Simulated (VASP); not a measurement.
Wanted: the native input for a VASP 6.6.1 run.

| Quantity | Value |
| --- | --- |
| Task | single point |
| Functional | PBE |
| Potentials or basis | VASP PAW PBE potentials, release 64 (Mo_sv, S) |
| Cutoff | 400 eV |
| k mesh | 9 × 9 × 1 |
| Occupations | fermi-dirac, width 0.02 eV |
| Spin | no spin polarisation |
| Dipole correction | yes |
| Further INCAR settings | ALGO = Normal; EDIFF = 1e-06; NBANDS = 20; NELMDL = -8 |

The structure of MoS2 lies in POSCAR:

```
MoS2
1.0
    3.2137650255      0.0000000000      0.0000000000
   -1.6068825128      2.7832021538      0.0000000000
    0.0000000000      0.0000000000     30.1028110312
Mo S
1 2
Direct
    0.0000000000      0.0000000000      0.2989754010
    0.3333333333      0.6666666667      0.3506585533
    0.6666666667      0.3333333333      0.2472922487
```

These files were run (other wordings do the same):

INCAR

```
PREC = Accurate ; ENCUT = 400
EDIFF = 1E-6 ; ISMEAR = -1
SIGMA = 0.02 ; LREAL = False
LASPH = True ; NELM = 120
ALGO = Normal ; ISIF = 2
LWAVE = False ; LCHARG = False
LDIPOL = True ; IDIPOL = 3
DIPOL = 0.5 0.5 0.299 ; GGA = PE
NBANDS = 20 ; GGA_COMPAT = False
NELMDL = -8
```

KPOINTS

```
regular mesh
0
Gamma
  9 9 1
```

Potentials or basis: VASP PAW PBE potentials, release 64 (Mo_sv, S).

Run with:

```console
$ cat potpaw_PBE.64/Mo_sv/POTCAR potpaw_PBE.64/S/POTCAR > POTCAR
$ mpirun -np 1 vasp_std > vasp.out
```

It gave:

```yaml
Largest_force: 0.261 eV/Å
Band_gap_on_the_k_mesh: zero (bands 13 and 14 overlap by 0.88 eV)
```

It took 2.8 min on 1 thread of Intel Xeon 8259CL, with other jobs on the host, peak memory 0.33 GiB.
